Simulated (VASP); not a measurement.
# Ir (P6_3/mmc) in VASP: single point with PBEsol+D4

Aim: the single point of Ir with PBEsol+D4.

Everything below comes from runs of VASP 6.6.1. Logs are shortened: lines on timing, memory, paths and dates and some standing lists are left out, and cuts for length are marked.

## 1. The cell of the first run

Symmetry: P6_3/mmc, No. 194, hexagonal system. The conventional cell has a = 2.751 Å, b = 2.751 Å, c = 4.462 Å, α = 90.00°, β = 90.00°, γ = 120.00°. Ir (site symmetry -6m2) has 12 Ir at 2.74 to 2.75 Å within 3.6 Å.

This isn't the form of Ir at room conditions, which is fcc.

## 2. Single point, PBEsol+D4

Contents of INCAR:

```
SYSTEM = Ir
PREC = Accurate
ENCUT = 500
EDIFF = 1E-6
ISMEAR = 1
SIGMA = 0.2
LREAL = .False.
LASPH = .True.
NELM = 120
ALGO = Normal
ISIF = 2
LWAVE = .False.
LCHARG = .False.
GGA = PS
IVDW = 13
ISYM = 0
NBANDS = 16
GGA_COMPAT = .False.
```

Contents of KPOINTS:

```
Automatic mesh
0
Gamma
  7 7 4
  0.5 0.5 0.5
```

Contents of POSCAR:

```
Ir
1.0
    2.7513780000      0.0000000000      0.0000000000
   -1.3756890000      2.3827630000      0.0000000000
    0.0000000000      0.0000000000      4.4622900000
Ir
2
Direct
    0.6666666667      0.3333333333      0.7500000000
    0.3333333333      0.6666666667      0.2500000000
```

Potentials or basis: VASP PAW PBE potentials, release 64 (Ir).

Started as:

```
> cat potpaw_PBE.64/Ir/POTCAR > POTCAR
> mpirun -np 1 vasp_std > vasp.out
```

OUTCAR:

```text
SYSTEM = Ir
   PREC = Accurate
   ENCUT = 500
   EDIFF = 1E-6
   ISMEAR = 1
   LREAL = .False.
   LASPH = .True.
   NELM = 120
   ISIF = 2
   GGA = PS
   IVDW = 13
   ISYM = 0

 ion  position               nearest neighbor table
   1  0.667  0.333  0.750-   2 2.74   2 2.74   2 2.74   2 2.74   2 2.74   2 2.74
   2  0.333  0.667  0.250-   1 2.74   1 2.74   1 2.74   1 2.74   1 2.74   1 2.74

IMPORTANT INFORMATION: All symmetrisations will be switched off!
NOSYMM: (Re-)initialisation of all symmetry stuff for point group C_1.

----------------------------------------------------------------------------------------

                                     Primitive cell

  volume of cell :      29.2542

  direct lattice vectors                    reciprocal lattice vectors
     2.751378000  0.000000000  0.000000000     0.363454240  0.209840425  0.000000000
    -1.375689000  2.382763000  0.000000000     0.000000000  0.419680850  0.000000000
     0.000000000  0.000000000  4.462290000     0.000000000  0.000000000  0.224100182

  length of vectors
     2.751378000  2.751377789  4.462290000     0.419680817  0.419680850  0.224100182

  position of ions in fractional coordinates (direct lattice)
     0.666666667  0.333333333  0.750000000
     0.333333333  0.666666667  0.250000000

  ion indices of the primitive-cell ions
   primitive index   ion index
                 1           1
                 2           2

----------------------------------------------------------------------------------------

 KPOINTS: Automatic mesh

Automatic generation of k-mesh.
 Grid dimensions read from file:
 generate k-points for:    7    7    4

 Generating k-lattice:

  Cartesian coordinates                     Fractional coordinates (reciprocal lattice)
     0.051922034  0.029977204  0.000000000     0.142857143  0.000000000  0.000000000
     0.000000000  0.059954407  0.000000000     0.000000000  0.142857143  0.000000000
     0.000000000  0.000000000  0.056025045     0.000000000  0.000000000  0.250000000

  Length of vectors
     0.059954402  0.059954407  0.056025045

  Shift w.r.t. Gamma in fractional coordinates (k-lattice)
     0.500000000  0.500000000  0.500000000

 Subroutine IBZKPT returns following result:
 ===========================================

 Found    294 irreducible k-points:

 Following reciprocal coordinates:
            Coordinates               Weight
  0.071429  0.071429  0.125000      2.000000
 -0.071429  0.142857  0.125000      2.000000
 -0.142857  0.071429  0.125000      2.000000
 -0.071429 -0.071429  0.125000      2.000000
  0.071429 -0.142857  0.125000      2.000000
  0.142857 -0.071429  0.125000      2.000000
[... 16 lines left out ...]
  0.071429 -0.428571  0.125000      2.000000
  0.428571 -0.357143  0.125000      2.000000
 [... further k-points ...]
   k-points           NKPTS =    294   k-points in BZ     NKDIM =    294   number of bands    NBANDS=     16
   number of dos      NEDOS =    301   number of ions     NIONS =      2
   total plane-waves  NPLWV =  14400
   dimension x,y,z NGX =    20 NGY =   20 NGZ =   36
   dimension x,y,z NGXF=    40 NGYF=   40 NGZF=   72
   ions per type =               2
   NGX,Y,Z   is equivalent  to a cutoff of  12.08, 12.08, 13.41 a.u.
   NGXF,Y,Z  is equivalent  to a cutoff of  24.17, 24.17, 26.82 a.u.
 SYSTEM =  Ir
   PREC   = accura    normal or accurate (medium, high low for compatibility)
   ISTART =      0    job   : 0-new  1-cont  2-samecut
   ICHARG =      2    charge: 1-file 2-atom 10-const
   ISPIN  =      1    spin polarized calculation?
   LNONCOLLINEAR =      F non collinear calculations
   LSORBIT =      F    spin-orbit coupling
   LASPH  =      T    aspherical Exc in radial PAW
   ENCUT  =  500.0 eV  36.75 Ry    6.06 a.u.   5.02  5.02  8.14*2*pi/ulx,y,z
   NELM   =    120;   NELMIN=  2; NELMDL= -5     # of ELM steps
   EDIFF  = 0.1E-05   stopping-criterion for ELM
   LREAL  =      F    real-space projection
   EDIFFG = 0.1E-04   stopping-criterion for IOM
   NSW    =      0    number of steps for IOM
   IBRION =     -1    ionic relax: 0-MD 1-quasi-New 2-CG
   NFREE  =      0    steps in history (QN), initial steepest desc. (CG)
   ISIF   =      2    stress and relaxation
   ISYM   =      0    0-nonsym 1-usesym 2-fastsym
   POTIM  = 0.5000    time-step for ionic-motion
   TEBEG  =    0.0;   TEEND  =   0.0 temperature during run
   PSTRESS=    0.0 pullay stress
   NELECT =      18.0000    total number of electrons
   NUPDOWN=      -1.0000    fix difference up-down
   EMIN   =  10.00;   EMAX   =-10.00  energy-range for DOS
   EFERMI =   0.00;   METHOD = LEGACY
   ISMEAR =     1;   SIGMA  =   0.20  broadening in eV -4-tet -1-fermi 0-gaus
   EFERMI_NEDOS =   21; number of points for ismear=-14 and -15
   IALGO  =     38    algorithm
   IMIX   =      4    mixing-type and parameters
     AMIX     =   0.40;   BMIX     =  1.00
     AMIX_MAG =   1.60;   BMIX_MAG =  1.00
  volume/ion in A,a.u.               =      14.63        98.71
  Fermi-wavevector in a.u.,A,eV,Ry     =   1.392417  2.631287 26.379323  1.938826
  Thomas-Fermi vector in A             =   2.516162
   LORBIT       =      0    0 simple, 1 ext, 2 COOP (PROOUT), +10 PAW based schemes
   GGA     = PS    functional components
   LHFCALC =     F    Hartree Fock is set to
   AEXX    =    0.0000 exact exchange contribution
   IVDW    =    13    specifies the selected vdW correction
   LEPSILON=     F    determine dielectric tensor
   LRPA    =     F    only Hartree local field effects (RPA)
 non-spin polarized calculation
 Methfessel and Paxton  Order N= 1 SIGMA  =   0.20
  energy-cutoff  :      500.00
  volume of cell :       29.25
 maximum number of plane-waves:       760
   NGX =  9   NGY =  9   NGZ = 17

 number of electron      18.0000000 magnetization

 Free energy of the ion-electron system (eV)
  ---------------------------------------------------
  ext. energy  EPLUGINS =         0.00000000
  ---------------------------------------------------
  free energy    TOTEN  =       -19.38425693 eV

  energy without entropy =      -19.37525402  energy(sigma->0) =      -19.38125596

 E-fermi :   9.7870     XC(G=0): -13.9050

 val. band max:        9.7653265126   @ k =   0.2143  -0.2143   0.3750
 cond. band min:       9.8144798512   @ k =  -0.3571   0.0714   0.3750
 fundamental gap:      0.0491533386
 Fermi energy:         9.7869538735

 k-point     1 :       0.0714    0.0714    0.1250
  band No.  band energies     occupation
      1      -0.4272      2.00000
      2       2.4254      2.00000
      3       5.4259      2.00000
      4       6.1064      2.00000
      5       6.2798      2.00000
      6       6.4864      2.00000
[... 8 lines left out ...]
     15      27.2974      0.00000
     16      27.3392      0.00000

 k-point     2 :      -0.0714    0.1429    0.1250
  band No.  band energies     occupation
      1      -0.4272      2.00000
      2       2.4254      2.00000
      3       5.4259      2.00000
      4       6.1064      2.00000
      5       6.2798      2.00000
      6       6.4864      2.00000
[... 8 lines left out ...]
     15      27.2974      0.00000
     16      27.3392      0.00000

 k-point     3 :      -0.1429    0.0714    0.1250
  band No.  band energies     occupation
      1      -0.4272      2.00000
      2       2.4254      2.00000
      3       5.4259      2.00000
      4       6.1064      2.00000
      5       6.2798      2.00000
      6       6.4864      2.00000
[... 8 lines left out ...]
     15      27.2974      0.00000
     16      27.3392      0.00000

 k-point     4 :      -0.0714   -0.0714    0.1250
  band No.  band energies     occupation
      1      -0.4272      2.00000
      2       2.4254      2.00000
      3       5.4259      2.00000
      4       6.1064      2.00000
      5       6.2798      2.00000
      6       6.4864      2.00000
[... 8 lines left out ...]
     15      27.2974      0.00000
     16      27.3392      0.00000

 k-point     5 :       0.0714   -0.1429    0.1250
  band No.  band energies     occupation
      1      -0.4272      2.00000
      2       2.4254      2.00000
      3       5.4259      2.00000
      4       6.1064      2.00000
      5       6.2798      2.00000
      6       6.4864      2.00000
[... 8 lines left out ...]
     15      27.2974      0.00000
     16      27.3392      0.00000

 k-point     6 :       0.1429   -0.0714    0.1250
  band No.  band energies     occupation
      1      -0.4272      2.00000
      2       2.4254      2.00000
      3       5.4259      2.00000
      4       6.1064      2.00000
      5       6.2798      2.00000
      6       6.4864      2.00000
[... 8 lines left out ...]
     15      27.2974      0.00000
     16      27.3392      0.00000
[... 267 lines left out ...]
 k-point    21 :      -0.4286    0.3571    0.1250
  band No.  band energies     occupation
      1       2.3314      2.00000
      2       2.9559      2.00000
      3       3.7624      2.00000
      4       5.0733      2.00000
      5       6.0163      2.00000
      6       6.7044      2.00000
[... 8 lines left out ...]
     15      21.5063      0.00000
     16      23.6602      0.00000

 k-point    22 :      -0.3571   -0.0714    0.1250
  band No.  band energies     occupation
      1       2.3314      2.00000
      2       2.9559      2.00000
      3       3.7624      2.00000
      4       5.0733      2.00000
      5       6.0163      2.00000
      6       6.7044      2.00000
[... 8 lines left out ...]
     15      21.5063      0.00000
     16      23.6602      0.00000

 k-point    23 :       0.0714   -0.4286    0.1250
  band No.  band energies     occupation
      1       2.3314      2.00000
      2       2.9559      2.00000
      3       3.7624      2.00000
      4       5.0733      2.00000
      5       6.0163      2.00000
      6       6.7044      2.00000
[... 8 lines left out ...]
     15      21.5063      0.00000
     16      23.6602      0.00000

 k-point    24 :       0.4286   -0.3571    0.1250
  band No.  band energies     occupation
      1       2.3314      2.00000
      2       2.9559      2.00000
      3       3.7624      2.00000
      4       5.0733      2.00000
      5       6.0163      2.00000
      6       6.7044      2.00000
[... 8 lines left out ...]
     15      21.5063      0.00000
     16      23.6602      0.00000

 [... further k-points ...]

------------------------ aborting loop because EDIFF is reached ----------------------------------------

  DFT-D4 for vdW energy calculation

  Edisp (eV):   -1.04631

  FORCE on cell =-STRESS in cart. coord.  units (eV):
  Direction    XX          YY          ZZ          XY          YZ          ZX
  --------------------------------------------------------------------------------------
  -------------------------------------------------------------------------------------
  Total      -2.75707    -2.75705    -3.33856    -0.00000    -0.00001     0.00000
  in kB    -150.99718  -150.99640  -182.84405    -0.00000    -0.00045     0.00006
  external pressure =     -161.61 kB  Pullay stress =        0.00 kB

 VOLUME and BASIS-vectors are now :
 -----------------------------------------------------------------------------
  energy-cutoff  :      500.00
  volume of cell :       29.25
      direct lattice vectors                 reciprocal lattice vectors
     2.751378000  0.000000000  0.000000000     0.363454240  0.209840425  0.000000000
    -1.375689000  2.382763000  0.000000000     0.000000000  0.419680850  0.000000000
     0.000000000  0.000000000  4.462290000     0.000000000  0.000000000  0.224100182

 POSITION                                       TOTAL-FORCE (eV/Angst)
 -----------------------------------------------------------------------------------
      1.37569      0.79425      3.34672        -0.000002      0.000004      0.000013
     -0.00000      1.58851      1.11557         0.000002     -0.000004     -0.000013
 -----------------------------------------------------------------------------------
    total drift:                                0.000004      0.000000      0.000007

  FREE ENERGIE OF THE ION-ELECTRON SYSTEM (eV)
  ---------------------------------------------------
  free  energy   TOTEN  =       -20.4305695264 eV

  energy  without entropy=      -20.4215666183  energy(sigma->0) =      -20.42756856
```

Wall time 1.8 min (1 thread of Intel Xeon 8481C, shared host); peak memory 0.23 GiB.

What came out:

```yaml
Free_energy: -20.4306 eV
Pressure: -16.2 GPa
Band_gap_on_the_k_mesh: zero (bands 9 and 10 overlap by 2.90 eV)
Dispersion_energy_per_atom: -0.523 eV
```

Stress tensor (GPa, compression positive):
```
-15.10   0.00   0.00
  0.00 -15.10   0.00
  0.00   0.00 -18.28
```

Caveat: the k points lie up to 0.38 Å⁻¹ apart, too coarse for converged energies and pressures of a metal; the PAW data sets were made with another functional, which shifts forces and pressure a little; spin-orbit coupling is left out, which moves the levels of the heavy elements.

The gap in the log of VASP goes by the Fermi energy; the results here count the filled bands.